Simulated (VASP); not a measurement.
A run of VASP 6.6.1 is set up as follows.

The input INCAR:

```
ALGO     = Normal         # electronic algorithm
EDIFF    = 1E-6           # SCF threshold, eV
ENCUT    = 600            # plane-wave cutoff, eV
GGA      = PS             # functional
GGA_COMPAT= F            
ISIF     = 2              # what is computed and relaxed
ISMEAR   = -1             # smearing method
LASPH    = T              # aspherical terms in the spheres
LCHARG   = F              # write CHGCAR
LORBIT   = 11             # projections on sites
LORBMOM  = T            
LREAL    = F              # projectors in reciprocal space
LSORBIT  = T              # spin-orbit coupling
LWAVE    = F              # write WAVECAR
MAGMOM   = 0 0 0 0 0 0    # initial moments
NBANDS   = 28             # bands
NELM     = 200            # most SCF steps
PREC     = Accurate       # precision mode
SIGMA    = 0.05           # smearing width, eV
```

KPOINTS

```
k-points
0
Gamma
  6 6 6
```

POSCAR

```
BaO
1.0
    0.0000000000      2.7500000000      2.7500000000
    2.7500000000      0.0000000000      2.7500000000
    2.7500000000      2.7500000000      0.0000000000
Ba O
1 1
Direct
    0.0000000000      0.0000000000      0.0000000000
    0.5000000000      0.5000000000      0.5000000000
```

Potentials or basis: VASP PAW PBE potentials, release 64 (Ba_sv, O).

Run with:

```sh
$ cat potpaw_PBE.64/Ba_sv/POTCAR potpaw_PBE.64/O/POTCAR > POTCAR
$ mpirun -np 1 vasp_ncl > vasp.out
```

Q: Estimate the net moment.

A: 0.00 μB per cell.

Q: Predict the pressure.

A: 1.4 GPa.

Moments on the atoms (μB; x, y, z):
```
Ba  0.00 0.00 0.00
O   0.00 0.00 0.00
```

Caveat: the PAW data sets were made with another functional, which shifts forces and pressure a little.

Timing: the PBEsol single point with spin-orbit coupling behind this (2 atoms in its input) took 86 s (wall time) on one MPI rank of Intel Xeon 8259CL. The host was shared with other jobs.
